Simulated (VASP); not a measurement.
Runs of VASP 6.6.1 on CdTe. The structure is that of space group P6_3/mmc (No. 194), or close to it. The cells are those of the table. 

```tsv
task	level	potentials or basis	cell	cutoff (eV)	gap on the mesh (eV)	pressure (GPa)	relaxed volume (Å³/atom)
relaxation of cell and atoms	PBE	VASP PAW PBE potentials, release 64 (Cd, Te)	relaxed from a = 4.816, b = 4.816, c = 6.020 Å, angles 90.0, 90.0, 120.0°, 4 atoms	600	none	0.0	(a)
single point	PBE	VASP PAW PBE potentials, release 64 (Cd, Te)	a = 4.884, b = 4.884, c = 6.622 Å, angles 90.0, 90.0, 120.0°, 4 atoms	520	0.03	1.1	-
single point	LDA	VASP PAW LDA potentials, release 64 (Cd, Te)	a = 4.884, b = 4.884, c = 6.622 Å, angles 90.0, 90.0, 120.0°, 4 atoms	520	none	-2.6	-
single point	PBEsol	VASP PAW PBE potentials, release 64 (Cd, Te)	a = 4.867, b = 4.867, c = 6.398 Å, angles 90.0, 90.0, 120.0°, 4 atoms	520	none	(b)	-
relaxation of cell and atoms	PBEsol	VASP PAW PBE potentials, release 64 (Cd, Te)	relaxed from a = 4.940, b = 4.940, c = 6.620 Å, angles 90.0, 90.0, 120.0°, 4 atoms	600	none	0.0	32.94
```

Alike in all rows: no spin polarisation; k mesh 6 × 6 × 4; smearing fermi-dirac 0.02 eV.

Task: Estimate the missing entries.

Result: (a) 35.08; (b) 0.2.

Caveats: semilocal functionals underestimate gaps, and a narrow one can read as zero; spin-orbit coupling is left out, which moves the levels of the heavy elements; the PAW data sets were made with another functional, which shifts forces and pressure a little (at least some runs); the volume moved by over 15 % at a fixed basis, so the end points are rough (at least some runs); the smearing spreads over this small gap (at least some runs).

A k mesh can miss the band edges, and the runs leave out spin-orbit coupling on Cd, Te.

A gap of «none» marks levels without a gap at the run's occupations.

Wall times with 4 atoms in the input: PBE single point, 89 s; LDA single point, 1.9 min; PBEsol single point, 1.9 min; PBE cell relaxation, 12 min; PBEsol cell relaxation, 13 min. They ran on one MPI rank of Intel Xeon 8259CL. Launch command: `mpirun -np 1 vasp_std > vasp.out`. This isn't a like-for-like benchmark. The hosts were shared with other jobs, which can slow a run.
